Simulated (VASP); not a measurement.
# InGaAs2 (P-4m2) in VASP: notebook

InGaAs2 is run at these levels: r2SCAN; tasks: single point.

All numbers are computed with VASP 6.6.1; they aren't measurements. Logs are shortened: lines on timing, memory, paths and dates and some standing lists are left out, and cuts for length are marked.

## Step 1: The cell of the first run

It takes space group P-4m2 (No. 115, tetragonal). Conventional cell: a = 4.093 Å, b = 4.093 Å, c = 6.353 Å, α = 90.00°, β = 90.00°, γ = 90.00°. Within 3.5 Å of In (site symmetry -4m2) lie 4 As at 2.66 Å. Within 3.3 Å of Ga (site symmetry -4m2) lie 4 As at 2.52 Å. Within 3.3 Å of As (site symmetry 2mm) lie 2 Ga at 2.52 Å and 2 In at 2.66 Å.

## Step 2: Single point, r2SCAN

Input file POSCAR:

```
InGaAs2
1.0
    4.0928824823      0.0000000000      0.0000000000
    0.0000000000      4.0928824823      0.0000000000
    0.0000000000      0.0000000000      6.3532782447
In Ga As
1 1 2
Direct
    0.0000000000      0.0000000000      0.5000000000
    0.5000000000      0.5000000000      0.0000000000
    0.5000000000      0.0000000000      0.7684750000
    0.0000000000      0.5000000000      0.2315250000
```

Input file INCAR.step1:

```
SYSTEM = InGaAs2
  PREC = Accurate
  ENCUT = 520
  ISMEAR = 0
  SIGMA = 0.03
  LREAL = .False.
  LASPH = .True.
  NELM = 100
  NBANDS = 26
  GGA = PE
  ALGO = Normal
  EDIFF = 1E-4
  LWAVE = .True.
  LCHARG = .False.
```

Input file INCAR.step2:

```
SYSTEM = InGaAs2
  PREC = Accurate
  ENCUT = 520
  EDIFF = 1E-6
  ISMEAR = 0
  SIGMA = 0.03
  LREAL = .False.
  LASPH = .True.
  NELM = 100
  ALGO = Normal
  ISIF = 2
  LWAVE = .False.
  LCHARG = .False.
  METAGGA = R2SCAN
  LMIXTAU = .True.
  NBANDS = 26
  ISTART = 1
```

Input file KPOINTS:

```
regular mesh
0
Gamma
  10 10 6
  0 0 0
```

Potentials or basis: VASP PAW PBE potentials, release 64 (In_d, Ga_d, As).

Command:

```console
$ cat potpaw_PBE.64/In_d/POTCAR potpaw_PBE.64/Ga_d/POTCAR potpaw_PBE.64/As/POTCAR > POTCAR
$ cp INCAR.step1 INCAR
$ mpirun -np 1 vasp_std > vasp.out
$ cp INCAR.step2 INCAR
$ mpirun -np 1 vasp_std > vasp.out
```

OUTCAR:

```text
SYSTEM = InGaAs2
   PREC = Accurate
   ENCUT = 520
   EDIFF = 1E-6
   ISMEAR = 0
   LREAL = .False.
   LASPH = .True.
   NELM = 100
   ISIF = 2
   METAGGA = R2SCAN
   ISTART = 1

 ion  position               nearest neighbor table
   1  0.000  0.000  0.500-   3 2.66   4 2.66   4 2.66   3 2.66
   2  0.500  0.500  0.000-   3 2.52   4 2.52   3 2.52   4 2.52
   3  0.500  0.000  0.768-   2 2.52   2 2.52   1 2.66   1 2.66
   4  0.000  0.500  0.232-   2 2.52   2 2.52   1 2.66   1 2.66

  LATTYP: Found a simple tetragonal cell.
 ALAT       =     4.0928824823
 C/A-ratio  =     1.5522747775

  Lattice vectors:

 A1 = (   4.0928824823,   0.0000000000,   0.0000000000)
 A2 = (   0.0000000000,   4.0928824823,   0.0000000000)
 A3 = (   0.0000000000,   0.0000000000,   6.3532782447)

Analysis of symmetry for initial positions (statically):
=====================================================================
 Subroutine PRICEL returns:
 Original cell was already a primitive cell.

 Routine SETGRP: Setting up the symmetry group for a
 simple tetragonal supercell.

 Subroutine GETGRP returns: Found  8 space group operations
 (whereof  8 operations were pure point group operations)
 out of a pool of 16 trial point group operations.

The static configuration has the point symmetry D_2d.

Analysis of symmetry for dynamics (positions and initial velocities):
=====================================================================
 Subroutine PRICEL returns:
 Original cell was already a primitive cell.

 Routine SETGRP: Setting up the symmetry group for a
 simple tetragonal supercell.

 Subroutine GETGRP returns: Found  8 space group operations
 (whereof  8 operations were pure point group operations)
 out of a pool of 16 trial point group operations.

The dynamic configuration has the point symmetry D_2d.

 Subroutine INISYM returns: Found  8 space group operations
 (whereof  8 operations are pure point group operations),
 and found     1 'primitive' translations

----------------------------------------------------------------------------------------

                                     Primitive cell

  volume of cell :     106.4281

  direct lattice vectors                    reciprocal lattice vectors
     4.092882482  0.000000000  0.000000000     0.244326585  0.000000000  0.000000000
     0.000000000  4.092882482  0.000000000     0.000000000  0.244326585  0.000000000
     0.000000000  0.000000000  6.353278245     0.000000000  0.000000000  0.157399056

  length of vectors
     4.092882482  4.092882482  6.353278245     0.244326585  0.244326585  0.157399056

  position of ions in fractional coordinates (direct lattice)
     0.000000000  0.000000000  0.500000000
     0.500000000  0.500000000  0.000000000
     0.500000000  0.000000000  0.768475000
     0.000000000  0.500000000  0.231525000

  ion indices of the primitive-cell ions
   primitive index   ion index
                 1           1
                 2           2
                 3           3
                 4           4

----------------------------------------------------------------------------------------

 KPOINTS: regular mesh

Automatic generation of k-mesh.
 Grid dimensions read from file:
 generate k-points for:   10   10    6

 Generating k-lattice:

  Cartesian coordinates                     Fractional coordinates (reciprocal lattice)
     0.024432659  0.000000000  0.000000000     0.100000000  0.000000000  0.000000000
     0.000000000  0.024432659  0.000000000     0.000000000  0.100000000  0.000000000
     0.000000000  0.000000000  0.026233176     0.000000000  0.000000000  0.166666667

  Length of vectors
     0.024432659  0.024432659  0.026233176

  Shift w.r.t. Gamma in fractional coordinates (k-lattice)
     0.000000000  0.000000000  0.000000000

 Subroutine IBZKPT returns following result:
 ===========================================

 Found     84 irreducible k-points:

 Following reciprocal coordinates:
            Coordinates               Weight
  0.000000  0.000000  0.000000      1.000000
  0.100000  0.000000  0.000000      4.000000
  0.200000  0.000000  0.000000      4.000000
  0.300000  0.000000  0.000000      4.000000
  0.400000  0.000000  0.000000      4.000000
  0.500000  0.000000  0.000000      2.000000
[... 16 lines left out ...]
  0.100000  0.000000  0.166667      8.000000
  0.200000  0.000000  0.166667      8.000000
 [... further k-points ...]
   k-points           NKPTS =     84   k-points in BZ     NKDIM =     84   number of bands    NBANDS=     26
   number of dos      NEDOS =    301   number of ions     NIONS =      4
   total plane-waves  NPLWV =  43200
   dimension x,y,z NGX =    30 NGY =   30 NGZ =   48
   dimension x,y,z NGXF=    60 NGYF=   60 NGZF=   96
   ions per type =               1   1   2
   NGX,Y,Z   is equivalent  to a cutoff of  12.19, 12.19, 12.56 a.u.
   NGXF,Y,Z  is equivalent  to a cutoff of  24.37, 24.37, 25.12 a.u.
 SYSTEM =  InGaAs2
   PREC   = accura    normal or accurate (medium, high low for compatibility)
   ISTART =      1    job   : 0-new  1-cont  2-samecut
   ICHARG =      0    charge: 1-file 2-atom 10-const
   ISPIN  =      1    spin polarized calculation?
   LNONCOLLINEAR =      F non collinear calculations
   LSORBIT =      F    spin-orbit coupling
   LASPH  =      T    aspherical Exc in radial PAW
   ENCUT  =  520.0 eV  38.22 Ry    6.18 a.u.   7.61  7.61 11.81*2*pi/ulx,y,z
   NELM   =    100;   NELMIN=  2; NELMDL=  0     # of ELM steps
   EDIFF  = 0.1E-05   stopping-criterion for ELM
   LREAL  =      F    real-space projection
   EDIFFG = 0.1E-04   stopping-criterion for IOM
   NSW    =      0    number of steps for IOM
   IBRION =     -1    ionic relax: 0-MD 1-quasi-New 2-CG
   NFREE  =      0    steps in history (QN), initial steepest desc. (CG)
   ISIF   =      2    stress and relaxation
   ISYM   =      2    0-nonsym 1-usesym 2-fastsym
   POTIM  = 0.5000    time-step for ionic-motion
   TEBEG  =    0.0;   TEEND  =   0.0 temperature during run
   PSTRESS=    0.0 pullay stress
   NELECT =      36.0000    total number of electrons
   NUPDOWN=      -1.0000    fix difference up-down
   EMIN   =  10.00;   EMAX   =-10.00  energy-range for DOS
   EFERMI =   0.00;   METHOD = LEGACY
   ISMEAR =     0;   SIGMA  =   0.03  broadening in eV -4-tet -1-fermi 0-gaus
   EFERMI_NEDOS =   21; number of points for ismear=-14 and -15
   IALGO  =     38    algorithm
   IMIX   =      4    mixing-type and parameters
     AMIX     =   0.40;   BMIX     =  1.00
     AMIX_MAG =   1.60;   BMIX_MAG =  1.00
  volume/ion in A,a.u.               =      26.61       179.55
  Fermi-wavevector in a.u.,A,eV,Ry     =   1.140662  2.155538 17.702664  1.301109
  Thomas-Fermi vector in A             =   2.277363
   LORBIT       =      0    0 simple, 1 ext, 2 COOP (PROOUT), +10 PAW based schemes
   METAGGA = R2SCAN    functional components
   LHFCALC =     F    Hartree Fock is set to
   AEXX    =    0.0000 exact exchange contribution
   IVDW    =     0    specifies the selected vdW correction
   LEPSILON=     F    determine dielectric tensor
   LRPA    =     F    only Hartree local field effects (RPA)
 non-spin polarized calculation
 Gauss-broadening in eV      SIGMA  =   0.03
  energy-cutoff  :      520.00
  volume of cell :      106.43
 maximum number of plane-waves:      2912
   NGX = 15   NGY = 15   NGZ = 23

 number of electron      35.9999998 magnetization

 Free energy of the ion-electron system (eV)
  ---------------------------------------------------
  ext. energy  EPLUGINS =         0.00000000
  ---------------------------------------------------
  free energy    TOTEN  =       -64.90182987 eV

  energy without entropy =      -64.90173484  energy(sigma->0) =      -64.90178235

 E-fermi :   3.6869     XC(G=0):  -9.6734

 val. band max:        3.6776561335   @ k =   0.0000   0.0000   0.0000
 cond. band min:       4.2966764514   @ k =   0.5000   0.0000   0.5000
 fundamental gap:      0.6190203179
 Fermi energy:         3.6869028869

 k-point     1 :       0.0000    0.0000    0.0000
  band No.  band energies     occupation
      1     -11.7486      2.00000
      2     -11.6752      2.00000
      3     -11.6752      2.00000
      4     -11.6316      2.00000
      5     -11.6236      2.00000
      6     -11.4036      2.00000
[... 18 lines left out ...]
     25      11.3275      0.00000
     26      12.4225      0.00000

 k-point     2 :       0.1000    0.0000    0.0000
  band No.  band energies     occupation
      1     -11.7467      2.00000
      2     -11.6787      2.00000
      3     -11.6749      2.00000
      4     -11.6308      2.00000
      5     -11.6243      2.00000
      6     -11.3987      2.00000
[... 18 lines left out ...]
     25      11.7391      0.00000
     26      12.2886      0.00000

 k-point     3 :       0.2000    0.0000    0.0000
  band No.  band energies     occupation
      1     -11.7420      2.00000
      2     -11.6877      2.00000
      3     -11.6743      2.00000
      4     -11.6289      2.00000
      5     -11.6261      2.00000
      6     -11.3869      2.00000
[... 18 lines left out ...]
     25      11.6690      0.00000
     26      11.9277      0.00000

 k-point     4 :       0.3000    0.0000    0.0000
  band No.  band energies     occupation
      1     -11.7361      2.00000
      2     -11.6988      2.00000
      3     -11.6735      2.00000
      4     -11.6284      2.00000
      5     -11.6265      2.00000
      6     -11.3748      2.00000
[... 18 lines left out ...]
     25      10.9876      0.00000
     26      11.0205      0.00000
[... 496 lines left out ...]
      1     -11.7475      2.00000
      2     -11.6749      2.00000
      3     -11.6749      2.00000
      4     -11.6315      2.00000
      5     -11.6236      2.00000
      6     -11.4075      2.00000
[... 18 lines left out ...]
     25      11.4369      0.00000
     26      11.7687      0.00000

 k-point    23 :       0.1000    0.0000    0.1667
  band No.  band energies     occupation
      1     -11.7457      2.00000
      2     -11.6785      2.00000
      3     -11.6747      2.00000
      4     -11.6308      2.00000
      5     -11.6243      2.00000
      6     -11.4025      2.00000
[... 18 lines left out ...]
     25      11.3831      0.00000
     26      11.8086      0.00000

 k-point    24 :       0.2000    0.0000    0.1667
  band No.  band energies     occupation
      1     -11.7412      2.00000
      2     -11.6877      2.00000
      3     -11.6741      2.00000
      4     -11.6289      2.00000
      5     -11.6262      2.00000
      6     -11.3901      2.00000
[... 18 lines left out ...]
     25      10.6254      0.00000
     26      11.5083      0.00000

 [... further k-points ...]

------------------------ aborting loop because EDIFF is reached ----------------------------------------

  FORCE on cell =-STRESS in cart. coord.  units (eV):
  Direction    XX          YY          ZZ          XY          YZ          ZX
  --------------------------------------------------------------------------------------
  -------------------------------------------------------------------------------------
  Total       -0.5457329     -0.5457329     -3.8220825      0.0000000      0.0000000      0.0000000
  in kB       -8.2155049     -8.2155049    -57.5379281      0.0000000      0.0000000      0.0000000
  external PRESSURE =     -24.6563126 kB  Pullay stress =       0.0000000 kB

 VOLUME and BASIS-vectors are now :
 -----------------------------------------------------------------------------
  energy-cutoff  :      520.00
  volume of cell :      106.43
      direct lattice vectors                 reciprocal lattice vectors
     4.092882482  0.000000000  0.000000000     0.244326585  0.000000000  0.000000000
     0.000000000  4.092882482  0.000000000     0.000000000  0.244326585  0.000000000
     0.000000000  0.000000000  6.353278245     0.000000000  0.000000000  0.157399056

 POSITION                                       TOTAL-FORCE (eV/Angst)
 -----------------------------------------------------------------------------------
      0.00000      0.00000      3.17664         0.000000     -0.000000      0.000000
      2.04644      2.04644      0.00000         0.000000      0.000000      0.000000
      2.04644      0.00000      4.88234         0.000000     -0.000000      0.054125
      0.00000      2.04644      1.47094         0.000000     -0.000000     -0.054125
 -----------------------------------------------------------------------------------
    total drift:                                0.000000      0.000000     -0.000000

  FREE ENERGIE OF THE ION-ELECTRON SYSTEM (eV)
  ---------------------------------------------------
  free  energy   TOTEN  =       -64.9018298719 eV

  energy  without entropy=      -64.9017348354  energy(sigma->0) =      -64.90178235
```

Wall time 18 min (1 thread of Intel Xeon 8259CL, shared host); peak memory 0.38 GiB.

What came out:

```
Free energy            : -64.9018 eV
Pressure               : -2.5 GPa
Largest force          : 0.054 eV/Å
Band gap on the k mesh : zero (filled and empty bands touch)
```

Forces on the atoms (eV/Å):
```
In   0.000  0.000  0.000
Ga   0.000  0.000  0.000
As   0.000  0.000  0.054
As   0.000  0.000 -0.054
```

Caveat: semilocal functionals underestimate gaps, and a narrow one can read as zero; the PAW data sets were made with another functional, which shifts forces and pressure a little; spin-orbit coupling is left out, which moves the levels of the heavy elements.

## Step 3: Single point, r2SCAN

Input file POSCAR:

```
InGaAs2
1.0
    4.2828851231      0.0000000000      0.0000000000
    0.0000000000      4.2828851231      0.0000000000
    0.0000000000      0.0000000000      5.8020781542
In Ga As
1 1 2
Direct
    0.0000000000      0.0000000000      0.5000000000
    0.5000000000      0.5000000000      0.0000000000
    0.5000000000      0.0000000000      0.7684750000
    0.0000000000      0.5000000000      0.2315250000
```

Input file INCAR.step1:

```
ALGO = Normal
EDIFF = 1E-4
ENCUT = 520
GGA = PE
ISMEAR = 0
LASPH = True
LCHARG = False
LREAL = False
LWAVE = True
NBANDS = 26
NELM = 60
PREC = Accurate
SIGMA = 0.03
```

Input file INCAR.step2:

```
ALGO = Normal
EDIFF = 1E-7
ENCUT = 520
ISIF = 2
ISMEAR = 0
ISTART = 1
LASPH = True
LCHARG = False
LMIXTAU = True
LREAL = False
LWAVE = False
METAGGA = R2SCAN
NBANDS = 26
NELM = 60
PREC = Accurate
SIGMA = 0.03
```

Input file KPOINTS:

```
k-points
0
Gamma
  10 10 6
```

Potentials or basis: VASP PAW PBE potentials, release 64 (In_d, Ga_d, As).

Command:

```console
$ cat potpaw_PBE.64/In_d/POTCAR potpaw_PBE.64/Ga_d/POTCAR potpaw_PBE.64/As/POTCAR > POTCAR
$ cp INCAR.step1 INCAR
$ mpirun -np 1 vasp_std > vasp.out
$ cp INCAR.step2 INCAR
$ mpirun -np 1 vasp_std > vasp.out
```

Run time: 15 min. Hardware: 1 thread of Intel Xeon 8259CL, shared host; peak memory 0.4 GiB.

The run converged. Its results:

* Free energy: -64.9637 eV
* Pressure: -2.3 GPa
* Largest force: 0.060 eV/Å
* Band gap on the k mesh: 0.01 eV

Forces in eV/Å, atoms in the order of the input:
```
In   0.000  0.000  0.000
Ga   0.000  0.000  0.000
As   0.000  0.000  0.060
As   0.000  0.000 -0.060
```

Stress tensor (GPa, compression positive):
```
-3.11  0.00  0.00
 0.00 -3.11  0.00
 0.00  0.00 -0.80
```

Levels at points of the mesh, in eV from the valence-band top:
| k point | band 15 | band 16 | band 17 | band 18 | band 19 | band 20 | band 21 | band 22 |
| --- | --- | --- | --- | --- | --- | --- | --- | --- |
| (0.00, 0.00, 0.00) | -2.64 | -0.08 | -0.08 | 0.00 | 0.01 | 1.75 | 1.88 | 4.06 |
| (0.50, 0.00, 0.00) | -2.93 | -2.69 | -1.57 | -1.01 | 2.10 | 3.18 | 5.22 | 5.47 |
| (0.50, 0.50, 0.00) | -2.45 | -2.33 | -2.33 | -2.14 | 1.93 | 1.93 | 2.14 | 2.38 |
| (0.00, 0.00, 0.50) | -1.95 | -1.95 | -1.32 | -1.32 | 1.89 | 2.16 | 3.19 | 3.52 |
| (0.50, 0.00, 0.50) | -1.52 | -0.92 | -0.91 | -0.87 | 0.76 | 1.39 | 4.79 | 4.85 |
| (0.50, 0.50, 0.50) | -3.15 | -3.04 | -2.95 | -2.95 | 4.66 | 4.79 | 4.99 | 4.99 |

Caveat: semilocal functionals underestimate gaps, and a narrow one can read as zero; the PAW data sets were made with another functional, which shifts forces and pressure a little; spin-orbit coupling is left out, which moves the levels of the heavy elements.

The gap in the log of VASP goes by the Fermi energy; the results here count the filled bands.